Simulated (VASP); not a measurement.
Input of a VASP 6.6.1 run:

The input INCAR:

```
SYSTEM = LiF
PREC = Accurate
ENCUT = 600
EDIFF = 1E-8
ISMEAR = 0
SIGMA = 0.01
LREAL = .False.
LASPH = .True.
NELM = 80
ALGO = Normal
ISIF = 3
LWAVE = .False.
LCHARG = .False.
NBANDS = 12
IBRION = 6
NFREE = 2
POTIM = 0.015
NSW = 1
```

KPOINTS

```
regular mesh
0
Gamma
  10 10 10
  0 0 0
```

File POSCAR:

```
LiF
1.0
    0.0000000000      1.8180241939      1.8180241939
    1.8180241939      0.0000000000      1.8180241939
    1.8180241939      1.8180241939      0.0000000000
Li F
1 1
Direct
    0.0000000000      0.0000000000      0.0000000000
    0.5000000000      0.5000000000      0.5000000000
```

Potentials or basis: VASP PAW LDA potentials, release 64 (Li_sv, F).

Command:

```sh
$ cat potpaw_LDA.64/Li_sv/POTCAR potpaw_LDA.64/F/POTCAR > POTCAR
$ mpirun -np 1 vasp_std > vasp.out
```

Problem. Predict the elastic constants C11, C12, C44.

Solution. 404, 95, 93 GPa.

Problem. Predict the Voigt bulk modulus.

Solution. 198 GPa.

Problem. Estimate the highest phonon frequency at Γ, LO-TO splitting left out.

Solution. 545 cm⁻¹.

Clamped-ion elastic tensor (GPa):
```
404  95  95   0   0   0
 95 404  95   0   0   0
 95  95 404   0   0   0
  0   0   0  93   0   0
  0   0   0   0  93   0
  0   0   0   0   0  93
```

On the elastic constants: the cell is under a pressure of 29.3 GPa, the mean of the first three numbers on the first "in kB" line of OUTCAR. VASP's IBRION = 6 tables leave the pressure out of the nine constants of the upper-left block (C11, C12, …, C33). This is a convention, and it matters only for a stressed cell: the moduli and the test of stability need the slopes of stress against strain, which include it. So 29.3 GPa was added to those nine, and the others, such as C44, are unchanged. That makes C11 404 GPa in place of 375, and the Voigt bulk modulus 198 GPa in place of 169.

Caveat: the cell is under stress, which shifts elastic constants; the cutoff is under 1.25 times the usual one of these potentials, so pressure, stress and relaxed cells hold a basis-set (Pulay) error.

Time and hardware: the LDA elastic-constant run behind this (2 atoms in its input) needed 1.7 min on one MPI rank of Intel Xeon 6975P-C (Granite Rapids). The host was shared with other jobs, which can slow a run.
